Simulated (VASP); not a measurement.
# Lu (Fd-3m) in VASP: a series of runs

The runs below take Lu through electric field gradients, with PBE.

All numbers are computed with VASP 6.6.1; they aren't measurements. Logs are shortened: lines on timing, memory, paths and dates and some standing lists are left out, and cuts for length are marked.

**1. The cell of the first run**

It takes space group Fd-3m (No. 227, cubic). Conventional cell: a = 7.448 Å, b = 7.448 Å, c = 7.448 Å, α = 90.00°, β = 90.00°, γ = 90.00°. Within 4.2 Å of Lu (site symmetry -43m) lie 4 Lu at 3.22 Å.

This isn't the form of Lu at room conditions, which is hcp.

**2. Electric field gradients, PBE (51.64 Å³/atom)**

Contents of INCAR:

```
ALGO = Normal
EDIFF = 1E-8
ENCUT = 520
GGA = PE
ISIF = 2
ISMEAR = -1
LASPH = True
LCHARG = False
LEFG = True
LREAL = False
LWAVE = False
NBANDS = 32
NELM = 100
PREC = Accurate
SIGMA = 0.03
```

Contents of KPOINTS:

```
k-points
0
Gamma
  11 11 11
```

Contents of POSCAR:

```
Lu
1.0
    0.0000000000      3.7238095149      3.7238095149
    3.7238095149      0.0000000000      3.7238095149
    3.7238095149      3.7238095149      0.0000000000
Lu
2
Direct
    0.0000000000      0.0000000000      0.0000000000
    0.2500000000      0.2500000000      0.2500000000
```

Potentials or basis: VASP PAW PBE potentials, release 64 (Lu).

Run with:

```sh
cat potpaw_PBE.64/Lu/POTCAR > POTCAR
mpirun -np 1 vasp_std > vasp.out
```

OUTCAR:

```text
EDIFF = 1E-8
   ENCUT = 520
   GGA = PE
   ISIF = 2
   ISMEAR = -1
   LASPH = True
   LREAL = False
   NELM = 100
   PREC = Accurate

 ion  position               nearest neighbor table
   1  0.000  0.000  0.000-   2 3.22   2 3.22   2 3.22   2 3.22
   2  0.250  0.250  0.250-   1 3.22   1 3.22   1 3.22   1 3.22

  LATTYP: Found a face centered cubic cell.
 ALAT       =     7.4476190298

  Lattice vectors:

 A1 = (   0.0000000000,   3.7238095149,   3.7238095149)
 A2 = (   3.7238095149,   0.0000000000,   3.7238095149)
 A3 = (   3.7238095149,   3.7238095149,   0.0000000000)

Analysis of symmetry for initial positions (statically):
=====================================================================
 Subroutine PRICEL returns:
 Original cell was already a primitive cell.

 Routine SETGRP: Setting up the symmetry group for a
 face centered cubic supercell.

 Subroutine GETGRP returns: Found 48 space group operations
 (whereof 24 operations were pure point group operations)
 out of a pool of 48 trial point group operations.

The static configuration has the point symmetry T_d .
 The point group associated with its full space group is O_h .

Analysis of symmetry for dynamics (positions and initial velocities):
=====================================================================
 Subroutine PRICEL returns:
 Original cell was already a primitive cell.

 Routine SETGRP: Setting up the symmetry group for a
 face centered cubic supercell.

 Subroutine GETGRP returns: Found 48 space group operations
 (whereof 24 operations were pure point group operations)
 out of a pool of 48 trial point group operations.

The dynamic configuration has the point symmetry T_d .
 The point group associated with its full space group is O_h .

 Subroutine INISYM returns: Found 48 space group operations
 (whereof 24 operations are pure point group operations),
 and found     1 'primitive' translations

----------------------------------------------------------------------------------------

                                     Primitive cell

  volume of cell :     103.2743

  direct lattice vectors                    reciprocal lattice vectors
     0.000000000  3.723809515  3.723809515    -0.134271100  0.134271100  0.134271100
     3.723809515  0.000000000  3.723809515     0.134271100 -0.134271100  0.134271100
     3.723809515  3.723809515  0.000000000     0.134271100  0.134271100 -0.134271100

  length of vectors
     5.266261920  5.266261920  5.266261920     0.232564367  0.232564367  0.232564367

  position of ions in fractional coordinates (direct lattice)
     0.000000000  0.000000000  0.000000000
     0.250000000  0.250000000  0.250000000

  ion indices of the primitive-cell ions
   primitive index   ion index
                 1           1
                 2           2

----------------------------------------------------------------------------------------

 KPOINTS: k-points

Automatic generation of k-mesh.
 Grid dimensions read from file:
 generate k-points for:   11   11   11

 Generating k-lattice:

  Cartesian coordinates                     Fractional coordinates (reciprocal lattice)
    -0.012206464  0.012206464  0.012206464     0.090909091  0.000000000  0.000000000
     0.012206464 -0.012206464  0.012206464     0.000000000  0.090909091  0.000000000
     0.012206464  0.012206464 -0.012206464     0.000000000  0.000000000  0.090909091

  Length of vectors
     0.021142215  0.021142215  0.021142215

  Shift w.r.t. Gamma in fractional coordinates (k-lattice)
     0.000000000  0.000000000  0.000000000

 Subroutine IBZKPT returns following result:
 ===========================================

 Found     56 irreducible k-points:

 Following reciprocal coordinates:
            Coordinates               Weight
  0.000000  0.000000  0.000000      1.000000
  0.090909  0.000000  0.000000      8.000000
  0.181818  0.000000  0.000000      8.000000
  0.272727  0.000000  0.000000      8.000000
  0.363636  0.000000  0.000000      8.000000
  0.454545  0.000000  0.000000      8.000000
[... 16 lines left out ...]
 -0.272727  0.181818  0.000000     24.000000
 -0.181818  0.181818  0.000000     12.000000
 [... further k-points ...]
   k-points           NKPTS =     56   k-points in BZ     NKDIM =     56   number of bands    NBANDS=     32
   number of dos      NEDOS =    301   number of ions     NIONS =      2
   total plane-waves  NPLWV =  64000
   dimension x,y,z NGX =    40 NGY =   40 NGZ =   40
   dimension x,y,z NGXF=    80 NGYF=   80 NGZF=   80
   ions per type =               2
   NGX,Y,Z   is equivalent  to a cutoff of  12.63, 12.63, 12.63 a.u.
   NGXF,Y,Z  is equivalent  to a cutoff of  25.25, 25.25, 25.25 a.u.
 SYSTEM =  unknown system
   PREC   = accura    normal or accurate (medium, high low for compatibility)
   ISTART =      0    job   : 0-new  1-cont  2-samecut
   ICHARG =      2    charge: 1-file 2-atom 10-const
   ISPIN  =      1    spin polarized calculation?
   LNONCOLLINEAR =      F non collinear calculations
   LSORBIT =      F    spin-orbit coupling
   LASPH  =      T    aspherical Exc in radial PAW
   ENCUT  =  520.0 eV  38.22 Ry    6.18 a.u.   9.79  9.79  9.79*2*pi/ulx,y,z
   NELM   =    100;   NELMIN=  2; NELMDL= -5     # of ELM steps
   EDIFF  = 0.1E-07   stopping-criterion for ELM
   LREAL  =      F    real-space projection
   EDIFFG = 0.1E-06   stopping-criterion for IOM
   NSW    =      0    number of steps for IOM
   IBRION =     -1    ionic relax: 0-MD 1-quasi-New 2-CG
   NFREE  =      0    steps in history (QN), initial steepest desc. (CG)
   ISIF   =      2    stress and relaxation
   ISYM   =      2    0-nonsym 1-usesym 2-fastsym
   POTIM  = 0.5000    time-step for ionic-motion
   TEBEG  =    0.0;   TEEND  =   0.0 temperature during run
   PSTRESS=    0.0 pullay stress
   NELECT =      50.0000    total number of electrons
   NUPDOWN=      -1.0000    fix difference up-down
   EMIN   =  10.00;   EMAX   =-10.00  energy-range for DOS
   EFERMI =   0.00;   METHOD = LEGACY
   ISMEAR =    -1;   SIGMA  =   0.03  broadening in eV -4-tet -1-fermi 0-gaus
   EFERMI_NEDOS =   21; number of points for ismear=-14 and -15
   IALGO  =     38    algorithm
   IMIX   =      4    mixing-type and parameters
     AMIX     =   0.40;   BMIX     =  1.00
     AMIX_MAG =   1.60;   BMIX_MAG =  1.00
  volume/ion in A,a.u.               =      51.64       348.46
  Fermi-wavevector in a.u.,A,eV,Ry     =   1.285486  2.429216 22.483280  1.652474
  Thomas-Fermi vector in A             =   2.417617
   LORBIT       =      0    0 simple, 1 ext, 2 COOP (PROOUT), +10 PAW based schemes
   GGA     = PE    functional components
   LHFCALC =     F    Hartree Fock is set to
   AEXX    =    0.0000 exact exchange contribution
   IVDW    =     0    specifies the selected vdW correction
   LEPSILON=     F    determine dielectric tensor
   LRPA    =     F    only Hartree local field effects (RPA)
 non-spin polarized calculation
  energy-cutoff  :      520.00
  volume of cell :      103.27
 maximum number of plane-waves:      2802
   NGX = 19   NGY = 19   NGZ = 19

 number of electron      49.9999989 magnetization

 Free energy of the ion-electron system (eV)
  ---------------------------------------------------
  ext. energy  EPLUGINS =         0.00000000
  ---------------------------------------------------
  free energy    TOTEN  =        -5.05226338 eV

  energy without entropy =       -5.03643847  energy(sigma->0) =       -5.04435093

 E-fermi :  -0.0171     XC(G=0):  -8.0291

 val. band max:       -0.0448464532   @ k =   0.4545   0.1818   0.0000
 cond. band min:      -0.0123614268   @ k =  -0.2727   0.2727   0.0909
 fundamental gap:      0.0324850264
 Fermi energy:        -0.0170535705

 k-point     1 :       0.0000    0.0000    0.0000
  band No.  band energies     occupation
      1     -57.3377      2.00000
      2     -57.2900      2.00000
      3     -28.0672      2.00000
      4     -28.0672      2.00000
      5     -28.0672      2.00000
      6     -27.8155      2.00000
[... 24 lines left out ...]
     31       1.7474      0.00000
     32       4.6537      0.00000

 k-point     2 :       0.0909    0.0000    0.0000
  band No.  band energies     occupation
      1     -57.3369      2.00000
      2     -57.2908      2.00000
      3     -28.0694      2.00000
      4     -28.0693      2.00000
      5     -28.0664      2.00000
      6     -27.8167      2.00000
[... 24 lines left out ...]
     31       1.7443      0.00000
     32       4.6307      0.00000

 k-point     3 :       0.1818    0.0000    0.0000
  band No.  band energies     occupation
      1     -57.3349      2.00000
      2     -57.2928      2.00000
      3     -28.0749      2.00000
      4     -28.0749      2.00000
      5     -28.0641      2.00000
      6     -27.8200      2.00000
[... 24 lines left out ...]
     31       1.7673      0.00000
     32       4.5500      0.00000

 k-point     4 :       0.2727    0.0000    0.0000
  band No.  band energies     occupation
      1     -57.3319      2.00000
      2     -57.2959      2.00000
      3     -28.0818      2.00000
      4     -28.0818      2.00000
      5     -28.0610      2.00000
      6     -27.8243      2.00000
[... 24 lines left out ...]
     31       1.8949      0.00000
     32       4.3823      0.00000

 k-point     5 :       0.3636    0.0000    0.0000
  band No.  band energies     occupation
      1     -57.3285      2.00000
      2     -57.2992      2.00000
      3     -28.0878      2.00000
      4     -28.0878      2.00000
      5     -28.0581      2.00000
      6     -27.8283      2.00000
[... 584 lines left out ...]
     31       2.2619      0.00000
     32       3.5941      0.00000

 k-point    22 :      -0.3636    0.1818    0.0000
  band No.  band energies     occupation
      1     -57.3244      2.00000
      2     -57.3034      2.00000
      3     -28.1105      2.00000
      4     -28.0947      2.00000
      5     -28.0250      2.00000
      6     -27.8614      2.00000
[... 24 lines left out ...]
     31       2.4625      0.00000
     32       3.2626      0.00000

 k-point    23 :      -0.2727    0.1818    0.0000
  band No.  band energies     occupation
      1     -57.3274      2.00000
      2     -57.3003      2.00000
      3     -28.1056      2.00000
      4     -28.0884      2.00000
      5     -28.0345      2.00000
      6     -27.8513      2.00000
[... 24 lines left out ...]
     31       2.2433      0.00000
     32       3.4754      0.00000

 k-point    24 :      -0.1818    0.1818    0.0000
  band No.  band energies     occupation
      1     -57.3307      2.00000
      2     -57.2970      2.00000
      3     -28.0965      2.00000
      4     -28.0816      2.00000
      5     -28.0463      2.00000
      6     -27.8389      2.00000
[... 24 lines left out ...]
     31       1.9657      0.00000
     32       3.8861      0.00000

 [... further k-points ...]

------------------------ aborting loop because EDIFF is reached ----------------------------------------

  FORCE on cell =-STRESS in cart. coord.  units (eV):
  Direction    XX          YY          ZZ          XY          YZ          ZX
  --------------------------------------------------------------------------------------
  -------------------------------------------------------------------------------------
  Total       -0.1725275     -0.1725275     -0.1725275      0.0000000      0.0000000      0.0000000
  in kB       -2.6765574     -2.6765574     -2.6765574      0.0000000      0.0000000      0.0000000
  external PRESSURE =      -2.6765574 kB  Pullay stress =       0.0000000 kB

 VOLUME and BASIS-vectors are now :
 -----------------------------------------------------------------------------
  energy-cutoff  :      520.00
  volume of cell :      103.27
      direct lattice vectors                 reciprocal lattice vectors
     0.000000000  3.723809515  3.723809515    -0.134271100  0.134271100  0.134271100
     3.723809515  0.000000000  3.723809515     0.134271100 -0.134271100  0.134271100
     3.723809515  3.723809515  0.000000000     0.134271100  0.134271100 -0.134271100

 POSITION                                       TOTAL-FORCE (eV/Angst)
 -----------------------------------------------------------------------------------
      0.00000      0.00000      0.00000        -0.000000     -0.000000     -0.000000
      1.86190      1.86190      1.86190         0.000000      0.000000      0.000000
 -----------------------------------------------------------------------------------
    total drift:                               -0.000000     -0.000000      0.000000

  FREE ENERGIE OF THE ION-ELECTRON SYSTEM (eV)
  ---------------------------------------------------
  free  energy   TOTEN  =        -5.0522633810 eV

  energy  without entropy=       -5.0364384720  energy(sigma->0) =       -5.04435093

 Electric field gradients (V/A^2)
---------------------------------------------------------------------
 ion       V_xx      V_yy      V_zz      V_xy      V_xz      V_yz
---------------------------------------------------------------------
   1       0.000     0.000     0.000    -0.003    -0.003    -0.003
   2       0.000     0.000     0.000    -0.003    -0.003    -0.003
---------------------------------------------------------------------

 Electric field gradients after diagonalization (V/A^2)
 (convention: |V_zz| > |V_xx| > |V_yy|)
----------------------------------------------------------------------
 ion       V_xx      V_yy      V_zz     asymmetry (V_yy - V_xx)/ V_zz
----------------------------------------------------------------------
   1       0.003     0.003    -0.007       0.000
   2       0.003     0.003    -0.007       0.000
----------------------------------------------------------------------

           NMR quadrupolar parameters

 Cq : quadrupolar parameter    Cq=e*Q*V_zz/h
 eta: asymmetry parameters     (V_yy - V_xx)/ V_zz
 Q  : nuclear electric quadrupole moment in mb (millibarn)
----------------------------------------------------------------------
 ion       Cq(MHz)       eta       Q (mb)
----------------------------------------------------------------------
   1      -0.000       0.000       1.000
   2      -0.000       0.000       1.000
----------------------------------------------------------------------
```

It took 2.9 min on 1 thread of Intel Xeon Platinum 8559C (Emerald Rapids), shared host; peak memory 0.33 GiB.

What came out:

```
Free energy                             : -5.0523 eV
Pressure                                : -0.3 GPa
Band gap on the k mesh                  : zero (bands 25 and 26 overlap by 1.01 eV)
Largest electric field gradient by atom : zero within the noise of the run
```

Levels at points of the mesh, in eV from the Fermi level:
```tsv
k point	band 22	band 23	band 24	band 25	band 26	band 27
(0.00, 0.00, 0.00)	-5.92	-4.44	0.37	0.37	0.41	0.41
```

Caveat: spin-orbit coupling is left out, which moves the levels of the heavy elements.

(Continued in part 2 of 2.)
